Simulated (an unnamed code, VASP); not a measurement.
**Ga2BSb3 in VASP and in the unnamed code**

```
Ga B Sb
1.0
     6.23261    0.00000    0.00000
    -3.11630    5.39760    0.00000
     0.00000    0.00000    4.86885
Ga B Sb
2 1 3
Direct
  0.33333 0.66667 0.50000
  0.66667 0.33333 0.50000
  0.00000 0.00000 0.50000
  0.00000 0.50000 0.00000
  0.50000 0.00000 0.00000
  0.50000 0.50000 0.00000
```

Change from the starting cell: species swapped into the TbB2Rh3 type (P6/mmm, No. 191).

Alike in both runs: functional PBE; k mesh 6 × 6 × 10; occupations gaussian, width 0.1 eV; no spin polarisation.

The unnamed code relaxed the structure, and its values are those at the end. VASP's run is a single point on that final structure, the one shown.

|  | VASP | unnamed code |
| --- | --- | --- |
| version | VASP 6.6.1 | unnamed code |
| potentials or method | VASP PAW PBE potentials, release 64 (Ga_d, B, Sb) | scalar-relativistic, plane waves, PAW |
| plane-wave cutoff (eV) | 520 | 420 |
| valence electrons in the cell | 44 | 74 |

```csv
,VASP,unnamed code,unnamed code less VASP
gap on the k mesh at the Fermi level (eV),none,none,-
pressure (GPa),0.0,0.0,0.00
```

A gap of «none» marks a metal or a gap that the smearing closes. With one functional, cell and mesh, what is left measures potentials, basis and numerics. VASP's potentials hold 44 valence electrons a cell and the unnamed code's 74, so a difference there can come from the potentials and not from the codes.

Neither program's run includes spin-orbit coupling.

Cost of the runs:

|  | VASP | unnamed code |
| --- | --- | --- |
| wall time | not given | 6.5 min |
| run on | 1 core | 1 thread |
| processor | Intel Xeon 6975P-C (Granite Rapids) | Intel Xeon at 2.7 GHz |
| launch command | `mpirun -np 1 vasp_std > vasp.out` | `dft run input.yaml --threads 1 --pin off --max-ram 2560MiB --backend cpu --events-out ev --progress --plain --runs-dir out` |

Each time is that of a single run on a shared host, so it is rough. The unnamed code's time covers its whole relaxation, of 12 steps. The unnamed code was a development build.
